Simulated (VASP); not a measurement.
# RbCl (Fm-3m) in VASP: further runs

The runs below take RbCl through single point, with PBEsol+D3(BJ).

Everything below comes from runs of VASP 6.6.1. Logs are shortened: lines on timing, memory, paths and dates and some standing lists are left out, and cuts for length are marked.

### 1 The cell of the first run

It takes space group Fm-3m (No. 225, cubic). The conventional cell has a = 6.548 Å, b = 6.548 Å, c = 6.548 Å, α = 90.00°, β = 90.00°, γ = 90.00°. Within 4.3 Å of Rb (site symmetry m-3m) lie 6 Cl at 3.27 Å. Cl (site symmetry m-3m) has 6 Rb at 3.27 Å within 4.3 Å.

### 2 Single point, PBEsol+D3(BJ) (35.09 Å³/atom)

Contents of INCAR:

```
SYSTEM = RbCl
PREC = Accurate
ENCUT = 500
EDIFF = 1E-6
ISMEAR = 0
SIGMA = 0.01
LREAL = .FALSE.
LASPH = .TRUE.
NELM = 120
ALGO = Normal
ISIF = 2
LWAVE = .FALSE.
LCHARG = .TRUE.
GGA = PS
IVDW = 12
LELF = .TRUE.
LVHAR = .TRUE.
NBANDS = 15
GGA_COMPAT = .FALSE.
```

Contents of KPOINTS:

```
regular mesh
0
G
  7 7 7
  0 0 0
```

Contents of POSCAR:

```
RbCl
1.0
    0.0000000000      3.2740000000      3.2740000000
    3.2740000000      0.0000000000      3.2740000000
    3.2740000000      3.2740000000      0.0000000000
Rb Cl
1 1
Direct
    0.0000000000      0.0000000000      0.0000000000
    0.5000000000      0.5000000000      0.5000000000
```

Potentials or basis: VASP PAW PBE potentials, release 64 (Rb_sv, Cl).

The run is started by

```console
cat potpaw_PBE.64/Rb_sv/POTCAR potpaw_PBE.64/Cl/POTCAR > POTCAR
mpirun -np 1 vasp_std > vasp.out
```

OUTCAR:

```text
SYSTEM = RbCl
   PREC = Accurate
   ENCUT = 500
   EDIFF = 1E-6
   ISMEAR = 0
   LREAL = .FALSE.
   LASPH = .TRUE.
   NELM = 120
   ISIF = 2
   GGA = PS
   IVDW = 12
 IVDW          = 12

 ion  position               nearest neighbor table
   1  0.000  0.000  0.000-   2 3.27   2 3.27   2 3.27   2 3.27   2 3.27   2 3.27
   2  0.500  0.500  0.500-   1 3.27   1 3.27   1 3.27   1 3.27   1 3.27   1 3.27

  LATTYP: Found a face centered cubic cell.
 ALAT       =     6.5480000000

  Lattice vectors:

 A1 = (   0.0000000000,   3.2740000000,   3.2740000000)
 A2 = (   3.2740000000,   0.0000000000,   3.2740000000)
 A3 = (   3.2740000000,   3.2740000000,   0.0000000000)

Analysis of symmetry for initial positions (statically):
=====================================================================
 Subroutine PRICEL returns:
 Original cell was already a primitive cell.

 Routine SETGRP: Setting up the symmetry group for a
 face centered cubic supercell.

 Subroutine GETGRP returns: Found 48 space group operations
 (whereof 48 operations were pure point group operations)
 out of a pool of 48 trial point group operations.

The static configuration has the point symmetry O_h .

Analysis of symmetry for dynamics (positions and initial velocities):
=====================================================================
 Subroutine PRICEL returns:
 Original cell was already a primitive cell.

 Routine SETGRP: Setting up the symmetry group for a
 face centered cubic supercell.

 Subroutine GETGRP returns: Found 48 space group operations
 (whereof 48 operations were pure point group operations)
 out of a pool of 48 trial point group operations.

The dynamic configuration has the point symmetry O_h .

 Subroutine INISYM returns: Found 48 space group operations
 (whereof 48 operations are pure point group operations),
 and found     1 'primitive' translations

----------------------------------------------------------------------------------------

                                     Primitive cell

  volume of cell :      70.1885

  direct lattice vectors                    reciprocal lattice vectors
     0.000000000  3.274000000  3.274000000    -0.152718387  0.152718387  0.152718387
     3.274000000  0.000000000  3.274000000     0.152718387 -0.152718387  0.152718387
     3.274000000  3.274000000  0.000000000     0.152718387  0.152718387 -0.152718387

  length of vectors
     4.630135203  4.630135203  4.630135203     0.264516006  0.264516006  0.264516006

  position of ions in fractional coordinates (direct lattice)
     0.000000000  0.000000000  0.000000000
     0.500000000  0.500000000  0.500000000

  ion indices of the primitive-cell ions
   primitive index   ion index
                 1           1
                 2           2

----------------------------------------------------------------------------------------

 KPOINTS: regular mesh

Automatic generation of k-mesh.
 Grid dimensions read from file:
 generate k-points for:    7    7    7

 Generating k-lattice:

  Cartesian coordinates                     Fractional coordinates (reciprocal lattice)
    -0.021816912  0.021816912  0.021816912     0.142857143  0.000000000  0.000000000
     0.021816912 -0.021816912  0.021816912     0.000000000  0.142857143  0.000000000
     0.021816912  0.021816912 -0.021816912     0.000000000  0.000000000  0.142857143

  Length of vectors
     0.037788001  0.037788001  0.037788001

  Shift w.r.t. Gamma in fractional coordinates (k-lattice)
     0.000000000  0.000000000  0.000000000

 Subroutine IBZKPT returns following result:
 ===========================================

 Found     20 irreducible k-points:

 Following reciprocal coordinates:
            Coordinates               Weight
  0.000000  0.000000  0.000000      1.000000
  0.142857  0.000000  0.000000      8.000000
  0.285714  0.000000  0.000000      8.000000
  0.428571  0.000000  0.000000      8.000000
  0.142857  0.142857  0.000000      6.000000
  0.285714  0.142857  0.000000     24.000000
[... 12 lines left out ...]
 -0.428571  0.428571  0.142857     24.000000
 -0.285714  0.428571  0.142857     24.000000
   k-points           NKPTS =     20   k-points in BZ     NKDIM =     20   number of bands    NBANDS=     15
   number of dos      NEDOS =    301   number of ions     NIONS =      2
   total plane-waves  NPLWV =  46656
   dimension x,y,z NGX =    36 NGY =   36 NGZ =   36
   dimension x,y,z NGXF=    72 NGYF=   72 NGZF=   72
   ions per type =               1   1
   NGX,Y,Z   is equivalent  to a cutoff of  12.93, 12.93, 12.93 a.u.
   NGXF,Y,Z  is equivalent  to a cutoff of  25.85, 25.85, 25.85 a.u.
 SYSTEM =  RbCl
   PREC   = accura    normal or accurate (medium, high low for compatibility)
   ISTART =      0    job   : 0-new  1-cont  2-samecut
   ICHARG =      2    charge: 1-file 2-atom 10-const
   ISPIN  =      1    spin polarized calculation?
   LNONCOLLINEAR =      F non collinear calculations
   LSORBIT =      F    spin-orbit coupling
   LASPH  =      T    aspherical Exc in radial PAW
   ENCUT  =  500.0 eV  36.75 Ry    6.06 a.u.   8.44  8.44  8.44*2*pi/ulx,y,z
   NELM   =    120;   NELMIN=  2; NELMDL= -5     # of ELM steps
   EDIFF  = 0.1E-05   stopping-criterion for ELM
   LREAL  =      F    real-space projection
   EDIFFG = 0.1E-04   stopping-criterion for IOM
   NSW    =      0    number of steps for IOM
   IBRION =     -1    ionic relax: 0-MD 1-quasi-New 2-CG
   NFREE  =      0    steps in history (QN), initial steepest desc. (CG)
   ISIF   =      2    stress and relaxation
   ISYM   =      2    0-nonsym 1-usesym 2-fastsym
   POTIM  = 0.5000    time-step for ionic-motion
   TEBEG  =    0.0;   TEEND  =   0.0 temperature during run
   PSTRESS=    0.0 pullay stress
   NELECT =      16.0000    total number of electrons
   NUPDOWN=      -1.0000    fix difference up-down
   EMIN   =  10.00;   EMAX   =-10.00  energy-range for DOS
   EFERMI =   0.00;   METHOD = LEGACY
   ISMEAR =     0;   SIGMA  =   0.01  broadening in eV -4-tet -1-fermi 0-gaus
   EFERMI_NEDOS =   21; number of points for ismear=-14 and -15
   IALGO  =     38    algorithm
   IMIX   =      4    mixing-type and parameters
     AMIX     =   0.40;   BMIX     =  1.00
     AMIX_MAG =   1.60;   BMIX_MAG =  1.00
  volume/ion in A,a.u.               =      35.09       236.83
  Fermi-wavevector in a.u.,A,eV,Ry     =   1.000060  1.889840 13.607465  1.000120
  Thomas-Fermi vector in A             =   2.132392
   LORBIT       =      0    0 simple, 1 ext, 2 COOP (PROOUT), +10 PAW based schemes
   GGA     = PS    functional components
   LHFCALC =     F    Hartree Fock is set to
   AEXX    =    0.0000 exact exchange contribution
   IVDW    =    12    specifies the selected vdW correction
   LEPSILON=     F    determine dielectric tensor
   LRPA    =     F    only Hartree local field effects (RPA)
 non-spin polarized calculation
 Gauss-broadening in eV      SIGMA  =   0.01
  energy-cutoff  :      500.00
  volume of cell :       70.19
 maximum number of plane-waves:      1807
 NGX is ok and might be reduce to    36

 number of electron      16.0000001 magnetization

 Free energy of the ion-electron system (eV)
  ---------------------------------------------------
  ext. energy  EPLUGINS =         0.00000000
  ---------------------------------------------------
  free energy    TOTEN  =        -6.89452254 eV

  energy without entropy =       -6.89452254  energy(sigma->0) =       -6.89452254

 E-fermi :  -1.8335     XC(G=0):  -7.5903

 val. band max:       -1.8941100462   @ k =   0.0000   0.0000   0.0000
 cond. band min:       2.9932165712   @ k =   0.0000   0.0000   0.0000
 fundamental gap:      4.8873266175
 Fermi energy:        -1.8334567682

 k-point     1 :       0.0000    0.0000    0.0000
  band No.  band energies     occupation
      1     -25.7352      2.00000
      2     -13.8770      2.00000
      3      -9.7951      2.00000
      4      -9.7951      2.00000
      5      -9.7951      2.00000
      6      -1.8941      2.00000
      7      -1.8941      2.00000
      8      -1.8941      2.00000
      9       2.9932      0.00000
     10       6.0188      0.00000
     11       6.0188      0.00000
     12       6.0188      0.00000
     13       7.0098      0.00000
     14       7.0098      0.00000
     15      10.0615      0.00000

 k-point     2 :       0.1429    0.0000    0.0000
  band No.  band energies     occupation
      1     -25.7318      2.00000
      2     -13.8901      2.00000
      3      -9.7975      2.00000
      4      -9.7975      2.00000
      5      -9.7892      2.00000
      6      -2.1042      2.00000
      7      -1.9668      2.00000
      8      -1.9668      2.00000
      9       3.4737      0.00000
     10       5.8676      0.00000
     11       6.2791      0.00000
     12       6.2791      0.00000
     13       7.3224      0.00000
     14       7.3224      0.00000
     15      10.8905      0.00000

 k-point     3 :       0.2857    0.0000    0.0000
  band No.  band energies     occupation
      1     -25.7244      2.00000
      2     -13.9193      2.00000
      3      -9.8030      2.00000
      4      -9.8030      2.00000
      5      -9.7762      2.00000
      6      -2.5012      2.00000
      7      -2.1221      2.00000
      8      -2.1221      2.00000
      9       4.5895      0.00000
     10       5.7907      0.00000
     11       7.0194      0.00000
     12       7.0194      0.00000
     13       8.1524      0.00000
     14       8.1524      0.00000
     15      11.4723      0.00000
[... 271 lines left out ...]
 k-point    19 :      -0.4286    0.4286    0.1429
  band No.  band energies     occupation
      1     -25.7133      2.00000
      2     -13.8572      2.00000
      3     -10.0101      2.00000
      4      -9.9316      2.00000
      5      -9.8265      2.00000
      6      -2.3053      2.00000
      7      -2.1752      2.00000
      8      -2.0567      2.00000
      9       4.7663      0.00000
     10       6.2149      0.00000
     11       7.3168      0.00000
     12       8.2784      0.00000
     13       8.6857      0.00000
     14       9.5534      0.00000
     15      10.1128      0.00000

 k-point    20 :      -0.2857    0.4286    0.1429
  band No.  band energies     occupation
      1     -25.7127      2.00000
      2     -13.8679      2.00000
      3     -10.0030      2.00000
      4      -9.9437      2.00000
      5      -9.7899      2.00000
      6      -2.3856      2.00000
      7      -2.1577      2.00000
      8      -2.1461      2.00000
      9       5.3867      0.00000
     10       6.0789      0.00000
     11       7.4080      0.00000
     12       7.5765      0.00000
     13       9.3797      0.00000
     14       9.4927      0.00000
     15      10.5553      0.00000

------------------------ aborting loop because EDIFF is reached ----------------------------------------

 Edisp (eV)   -0.38271

 E8    (eV) :    -0.2701

  FORCE on cell =-STRESS in cart. coord.  units (eV):
  Direction    XX          YY          ZZ          XY          YZ          ZX
  --------------------------------------------------------------------------------------
  -------------------------------------------------------------------------------------
  Total      -0.41728    -0.41728    -0.41728     0.00000     0.00000     0.00000
  in kB      -9.52526    -9.52526    -9.52526     0.00000     0.00000     0.00000
  external pressure =       -9.53 kB  Pullay stress =        0.00 kB

 VOLUME and BASIS-vectors are now :
 -----------------------------------------------------------------------------
  energy-cutoff  :      500.00
  volume of cell :       70.19
      direct lattice vectors                 reciprocal lattice vectors
     0.000000000  3.274000000  3.274000000    -0.152718387  0.152718387  0.152718387
     3.274000000  0.000000000  3.274000000     0.152718387 -0.152718387  0.152718387
     3.274000000  3.274000000  0.000000000     0.152718387  0.152718387 -0.152718387

 POSITION                                       TOTAL-FORCE (eV/Angst)
 -----------------------------------------------------------------------------------
      0.00000      0.00000      0.00000         0.000000      0.000000      0.000000
      3.27400      3.27400      3.27400         0.000000     -0.000000     -0.000000
 -----------------------------------------------------------------------------------
    total drift:                                0.000000      0.000000      0.000000

  FREE ENERGIE OF THE ION-ELECTRON SYSTEM (eV)
  ---------------------------------------------------
  free  energy   TOTEN  =        -7.2772280599 eV

  energy  without entropy=       -7.2772280599  energy(sigma->0) =       -7.27722806
```

It took 23 s on 1 thread of Intel Xeon 8259CL, shared host; peak memory 0.21 GiB.

Results:

* Free energy: -7.2772 eV
* Pressure: -1.0 GPa
* Band gap on the k mesh: 4.89 eV
* Dispersion energy per atom: -0.191 eV

Levels at points of the mesh, in eV from the valence-band top:
| k point | band 5 | band 6 | band 7 | band 8 | band 9 | band 10 | band 11 | band 12 |
| --- | --- | --- | --- | --- | --- | --- | --- | --- |
| (0.00, 0.00, 0.00) | -7.90 | 0.00 | 0.00 | 0.00 | 4.89 | 7.91 | 7.91 | 7.91 |

Caveat: the PAW data sets were made with another functional, which shifts forces and pressure a little; an odd mesh through Γ misses points on the zone boundary, where band edges can lie.

### 3 Single point, PBEsol+D3(BJ) (35.80 Å³/atom)

This run uses another cell than the first one, of 35.80 Å³/atom.

Contents of INCAR:

```
SYSTEM = RbCl
PREC = Accurate ; ENCUT = 500
EDIFF = 1E-6 ; ISMEAR = 0
SIGMA = 0.01 ; LREAL = .False.
LASPH = .True. ; NELM = 120
ALGO = Normal ; ISIF = 2
LWAVE = .False. ; LCHARG = .False.
GGA = PS ; IVDW = 12
NBANDS = 15 ; GGA_COMPAT = .False.
```

Contents of KPOINTS:

```
regular mesh
0
Gamma
  7 7 7
  0 0 0
```

Contents of POSCAR:

```
RbCl
1.0
    0.0000000000      3.2956827511      3.2956827511
    3.2956827511      0.0000000000      3.2956827511
    3.2956827511      3.2956827511      0.0000000000
Rb Cl
1 1
Direct
    0.0000000000      0.0000000000      0.0000000000
    0.5000000000      0.5000000000      0.5000000000
```

Potentials or basis: VASP PAW PBE potentials, release 64 (Rb_sv, Cl).

The run is started by

```console
cat potpaw_PBE.64/Rb_sv/POTCAR potpaw_PBE.64/Cl/POTCAR > POTCAR
mpirun -np 1 vasp_std > vasp.out
```

It took 17 s on 1 thread of Intel Xeon 8259CL, shared host; peak memory 0.21 GiB.

It converged, with:

- Free energy: -7.2680 eV
- Pressure: -1.2 GPa
- Band gap on the k mesh: 4.83 eV
- Dispersion energy per atom: -0.187 eV

Levels at points of the mesh, in eV from the valence-band top:
| k point | band 5 | band 6 | band 7 | band 8 | band 9 | band 10 | band 11 | band 12 |
| --- | --- | --- | --- | --- | --- | --- | --- | --- |
| (0.00, 0.00, 0.00) | -7.95 | 0.00 | 0.00 | 0.00 | 4.83 | 7.90 | 7.90 | 7.90 |

Caveat: the PAW data sets were made with another functional, which shifts forces and pressure a little; an odd mesh through Γ misses points on the zone boundary, where band edges can lie.

### 4 Single point, PBEsol+D3(BJ) (36.50 Å³/atom)

This run uses another cell than the first one, of 36.50 Å³/atom.

Contents of INCAR:

```
SYSTEM = RbCl
  PREC = Accurate
  ENCUT = 500
  EDIFF = 1E-6
  ISMEAR = 0
  SIGMA = 0.01
  LREAL = .FALSE.
  LASPH = .TRUE.
  NELM = 120
  ALGO = Normal
  ISIF = 2
  LWAVE = .FALSE.
  LCHARG = .FALSE.
  GGA = PS
  IVDW = 12
  NBANDS = 15
  GGA_COMPAT = .FALSE.
```

Contents of KPOINTS:

```
Automatic mesh
0
G
  7 7 7
  0 0 0
```

Contents of POSCAR:

```
RbCl
1.0
    0.0000000000      3.3170838881      3.3170838881
    3.3170838881      0.0000000000      3.3170838881
    3.3170838881      3.3170838881      0.0000000000
Rb Cl
1 1
Direct
    0.0000000000      0.0000000000      0.0000000000
    0.5000000000      0.5000000000      0.5000000000
```

The run is started by

```console
cat potpaw_PBE.64/Rb_sv/POTCAR potpaw_PBE.64/Cl/POTCAR > POTCAR
mpirun -np 1 vasp_std > vasp.out
```

Wall time 18 s (1 thread of Intel Xeon 8259CL, shared host); peak memory 0.21 GiB.

It converged, with:

```
Free energy                : -7.2565 eV
Pressure                   : -1.5 GPa
Band gap on the k mesh     : 4.78 eV
Dispersion energy per atom : -0.184 eV
```

Levels at points of the mesh, in eV from the valence-band top:
```csv
k point,band 5,band 6,band 7,band 8,band 9,band 10,band 11,band 12
"(0.00, 0.00, 0.00)",-7.99,0.00,0.00,0.00,4.78,7.89,7.89,7.89
```

Caveat: the PAW data sets were made with another functional, which shifts forces and pressure a little; an odd mesh through Γ misses points on the zone boundary, where band edges can lie.

### 5 Single point, PBEsol+D3(BJ) (37.20 Å³/atom)

This run uses another cell than the first one, of 37.20 Å³/atom.

Contents of INCAR:

```
PREC = Accurate
ENCUT = 500
EDIFF = 1E-6
ISMEAR = 0
SIGMA = 0.01
LREAL = False
LASPH = True
NELM = 120
ALGO = Normal
ISIF = 2
LWAVE = False
LCHARG = False
GGA = PS
IVDW = 12
NBANDS = 15
GGA_COMPAT = False
```

Contents of KPOINTS:

```
Automatic mesh
0
Gamma
  7 7 7
```

Contents of POSCAR:

```
RbCl
1.0
    0.0000000000      3.3382123806      3.3382123806
    3.3382123806      0.0000000000      3.3382123806
    3.3382123806      3.3382123806      0.0000000000
Rb Cl
1 1
Direct
    0.0000000000      0.0000000000      0.0000000000
    0.5000000000      0.5000000000      0.5000000000
```

The run is started by

```console
cat potpaw_PBE.64/Rb_sv/POTCAR potpaw_PBE.64/Cl/POTCAR > POTCAR
mpirun -np 1 vasp_std > vasp.out
```

Wall time 21 s (1 thread of Intel Xeon 8259CL, shared host); peak memory 0.21 GiB.

It converged, with:

| Quantity | Value |
| --- | --- |
| Free energy | -7.2431 eV |
| Pressure | -1.7 GPa |
| Band gap on the k mesh | 4.72 eV |
| Dispersion energy per atom | -0.180 eV |

Levels at points of the mesh, in eV from the valence-band top:
```
           k point  band 4  band 5  band 6  band 7  band 8  band 9  band 10  band 11  band 12  band 13
(0.00, 0.00, 0.00)   -8.04   -8.04    0.00    0.00    0.00    4.72     7.88     7.88     7.88     8.83
```

Caveat: the PAW data sets were made with another functional, which shifts forces and pressure a little; an odd mesh through Γ misses points on the zone boundary, where band edges can lie.

### 6 The runs side by side

```csv
cell,gap on the mesh (eV),pressure (GPa)
"a = 4.630 Å, angles 60.0°, 2 atoms",4.89,-1.0
"a = 4.661 Å, angles 60.0°, 2 atoms",4.83,-1.2
"a = 4.691 Å, angles 60.0°, 2 atoms",4.78,-1.5
"a = 4.721 Å, angles 60.0°, 2 atoms",4.72,-1.7
```

Alike in all rows: task single point; level PBEsol+D3(BJ); potentials or basis VASP PAW PBE potentials, release 64 (Rb_sv, Cl); no spin polarisation; k mesh 7 × 7 × 7; cutoff (eV) 500; smearing gaussian 0.01 eV.

Caveats: the PAW data sets were made with another functional, which shifts forces and pressure a little; an odd mesh through Γ misses points on the zone boundary, where band edges can lie.

Total energies depend on the potentials used, so only differences within one code and one set of settings carry meaning.
